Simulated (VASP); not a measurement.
# ZnS (F-43m) in VASP: single point with PBE

Aim: the single point of ZnS with PBE.

All numbers are computed with VASP 6.6.1; they aren't measurements. Logs are shortened: lines on timing, memory, paths and dates and some standing lists are left out, and cuts for length are marked.

### Step 1. The cell of the first run

It takes space group F-43m (No. 216, cubic). Conventional cell: a = 5.444 Å, b = 5.444 Å, c = 5.444 Å, α = 90.00°, β = 90.00°, γ = 90.00°. Zn (site symmetry -43m) has 4 S at 2.36 Å within 3.1 Å. S (site symmetry -43m) has 4 Zn at 2.36 Å within 3.1 Å.

### Step 2. Single point, PBE

INCAR reads:

```
PREC     = Accurate       # precision mode
ENCUT    = 500            # plane-wave cutoff, eV
EDIFF    = 1E-6           # SCF threshold, eV
ISMEAR   = 0              # smearing method
SIGMA    = 0.02           # smearing width, eV
LREAL    = False          # projectors in reciprocal space
LASPH    = True           # aspherical terms in the spheres
NELM     = 120            # most SCF steps
ALGO     = Normal         # electronic algorithm
ISIF     = 2              # what is computed and relaxed
LWAVE    = False          # write WAVECAR
LCHARG   = False          # write CHGCAR
GGA      = PE             # functional
NBANDS   = 16             # bands
GGA_COMPAT= False
```

KPOINTS reads:

```
Automatic mesh
0
Gamma
  10 10 10
```

POSCAR reads:

```
ZnS
1.0
    0.0000000000      2.7218243403      2.7218243403
    2.7218243403      0.0000000000      2.7218243403
    2.7218243403      2.7218243403      0.0000000000
Zn S
1 1
Direct
    0.0000000000      0.0000000000      0.0000000000
    0.2500000000      0.2500000000      0.2500000000
```

Potentials or basis: VASP PAW PBE potentials, release 64 (Zn, S).

On the command line:

```sh
$ cat potpaw_PBE.64/Zn/POTCAR potpaw_PBE.64/S/POTCAR > POTCAR
$ mpirun -np 1 vasp_std > vasp.out
```

OUTCAR:

```text
PREC = Accurate
   ENCUT = 500
   EDIFF = 1E-6
   ISMEAR = 0
   LREAL = False
   LASPH = True
   NELM = 120
   ISIF = 2
   GGA = PE

 ion  position               nearest neighbor table
   1  0.000  0.000  0.000-   2 2.36   2 2.36   2 2.36   2 2.36
   2  0.250  0.250  0.250-   1 2.36   1 2.36   1 2.36   1 2.36

  LATTYP: Found a face centered cubic cell.
 ALAT       =     5.4436486806

  Lattice vectors:

 A1 = (   0.0000000000,   2.7218243403,   2.7218243403)
 A2 = (   2.7218243403,   0.0000000000,   2.7218243403)
 A3 = (   2.7218243403,   2.7218243403,   0.0000000000)

Analysis of symmetry for initial positions (statically):
=====================================================================
 Subroutine PRICEL returns:
 Original cell was already a primitive cell.

 Routine SETGRP: Setting up the symmetry group for a
 face centered cubic supercell.

 Subroutine GETGRP returns: Found 24 space group operations
 (whereof 24 operations were pure point group operations)
 out of a pool of 48 trial point group operations.

The static configuration has the point symmetry T_d .

Analysis of symmetry for dynamics (positions and initial velocities):
=====================================================================
 Subroutine PRICEL returns:
 Original cell was already a primitive cell.

 Routine SETGRP: Setting up the symmetry group for a
 face centered cubic supercell.

 Subroutine GETGRP returns: Found 24 space group operations
 (whereof 24 operations were pure point group operations)
 out of a pool of 48 trial point group operations.

The dynamic configuration has the point symmetry T_d .

 Subroutine INISYM returns: Found 24 space group operations
 (whereof 24 operations are pure point group operations),
 and found     1 'primitive' translations

----------------------------------------------------------------------------------------

                                     Primitive cell

  volume of cell :      40.3283

  direct lattice vectors                    reciprocal lattice vectors
     0.000000000  2.721824340  2.721824340    -0.183700319  0.183700319  0.183700319
     2.721824340  0.000000000  2.721824340     0.183700319 -0.183700319  0.183700319
     2.721824340  2.721824340  0.000000000     0.183700319  0.183700319 -0.183700319

  length of vectors
     3.849240896  3.849240896  3.849240896     0.318178286  0.318178286  0.318178286

  position of ions in fractional coordinates (direct lattice)
[... 78 lines left out ...]
   NELM   =    120;   NELMIN=  2; NELMDL= -5     # of ELM steps
   EDIFF  = 0.1E-05   stopping-criterion for ELM
   LREAL  =      F    real-space projection
   EDIFFG = 0.1E-04   stopping-criterion for IOM
   NSW    =      0    number of steps for IOM
   IBRION =     -1    ionic relax: 0-MD 1-quasi-New 2-CG
   NFREE  =      0    steps in history (QN), initial steepest desc. (CG)
   ISIF   =      2    stress and relaxation
   ISYM   =      2    0-nonsym 1-usesym 2-fastsym
   POTIM  = 0.5000    time-step for ionic-motion
   TEBEG  =    0.0;   TEEND  =   0.0 temperature during run
   PSTRESS=    0.0 pullay stress
   NELECT =      18.0000    total number of electrons
   NUPDOWN=      -1.0000    fix difference up-down
   EMIN   =  10.00;   EMAX   =-10.00  energy-range for DOS
   EFERMI =   0.00;   METHOD = LEGACY
   ISMEAR =     0;   SIGMA  =   0.02  broadening in eV -4-tet -1-fermi 0-gaus
   EFERMI_NEDOS =   21; number of points for ismear=-14 and -15
   IALGO  =     38    algorithm
   IMIX   =      4    mixing-type and parameters
     AMIX     =   0.40;   BMIX     =  1.00
     AMIX_MAG =   1.60;   BMIX_MAG =  1.00
  volume/ion in A,a.u.               =      20.16       136.07
  Fermi-wavevector in a.u.,A,eV,Ry     =   1.251110  2.364256 21.296884  1.565277
  Thomas-Fermi vector in A             =   2.385073
   LORBIT       =      0    0 simple, 1 ext, 2 COOP (PROOUT), +10 PAW based schemes
   GGA     = PE    functional components
   LHFCALC =     F    Hartree Fock is set to
   AEXX    =    0.0000 exact exchange contribution
   IVDW    =     0    specifies the selected vdW correction
   LEPSILON=     F    determine dielectric tensor
   LRPA    =     F    only Hartree local field effects (RPA)
 non-spin polarized calculation
 Gauss-broadening in eV      SIGMA  =   0.02
  energy-cutoff  :      500.00
  volume of cell :       40.33
 maximum number of plane-waves:      1034
   NGX = 13   NGY = 13   NGZ = 13

 number of electron      17.9999988 magnetization

 Free energy of the ion-electron system (eV)
  ---------------------------------------------------
  ext. energy  EPLUGINS =         0.00000000
  ---------------------------------------------------
  free energy    TOTEN  =        -6.85235265 eV

  energy without entropy =       -6.85235265  energy(sigma->0) =       -6.85235265

 E-fermi :   2.0472     XC(G=0):  -9.5275

 val. band max:        1.9051217623   @ k =   0.0000   0.0000   0.0000
 cond. band min:       3.9233133677   @ k =   0.0000   0.0000   0.0000
 fundamental gap:      2.0181916055
 Fermi energy:         2.0472160630

 k-point     1 :       0.0000    0.0000    0.0000
  band No.  band energies     occupation
      1     -11.0849      2.00000
      2      -4.3497      2.00000
      3      -4.3497      2.00000
      4      -4.3497      2.00000
      5      -3.8772      2.00000
      6      -3.8772      2.00000
[... 433 lines left out ...]
      3      -4.1160      2.00000
      4      -4.1063      2.00000
      5      -3.8506      2.00000
      6      -3.8235      2.00000
[... 8 lines left out ...]
     15      15.2344      0.00000
     16      17.6069      0.00000

 [... further k-points ...]

------------------------ aborting loop because EDIFF is reached ----------------------------------------

  FORCE on cell =-STRESS in cart. coord.  units (eV):
  Direction    XX          YY          ZZ          XY          YZ          ZX
  --------------------------------------------------------------------------------------
  -------------------------------------------------------------------------------------
  Total        0.0348619      0.0348619      0.0348619     -0.0000000      0.0000000      0.0000000
  in kB        1.3850068      1.3850068      1.3850068     -0.0000000      0.0000000      0.0000000
  external PRESSURE =       1.3850068 kB  Pullay stress =       0.0000000 kB

 VOLUME and BASIS-vectors are now :
 -----------------------------------------------------------------------------
  energy-cutoff  :      500.00
  volume of cell :       40.33
      direct lattice vectors                 reciprocal lattice vectors
     0.000000000  2.721824340  2.721824340    -0.183700319  0.183700319  0.183700319
     2.721824340  0.000000000  2.721824340     0.183700319 -0.183700319  0.183700319
     2.721824340  2.721824340  0.000000000     0.183700319  0.183700319 -0.183700319

 POSITION                                       TOTAL-FORCE (eV/Angst)
 -----------------------------------------------------------------------------------
      0.00000      0.00000      0.00000        -0.000000     -0.000000     -0.000000
      1.36091      1.36091      1.36091         0.000000      0.000000      0.000000
 -----------------------------------------------------------------------------------
    total drift:                                0.000000      0.000000      0.000000

  FREE ENERGIE OF THE ION-ELECTRON SYSTEM (eV)
  ---------------------------------------------------
  free  energy   TOTEN  =        -6.8523526465 eV

  energy  without entropy=       -6.8523526465  energy(sigma->0) =       -6.85235265
```

Run time: 16 s. Hardware: 1 thread of Intel Xeon 8481C, shared host; peak memory 0.17 GiB.

What came out:

```
Free energy            : -6.8524 eV
Pressure               : 0.1 GPa
Band gap on the k mesh : 2.02 eV
```

Levels at points of the mesh, in eV from the valence-band top:
```
           k point  band 6  band 7  band 8  band 9  band 10  band 11  band 12  band 13
(0.00, 0.00, 0.00)   -5.78    0.00    0.00    0.00     2.02     6.41     6.41     6.41
(0.50, 0.00, 0.00)   -5.59   -5.15   -0.83   -0.83     3.27     6.94     6.94     8.79
(0.50, 0.50, 0.00)   -5.57   -4.47   -2.14   -2.14     3.46     4.07    10.83    11.82
```
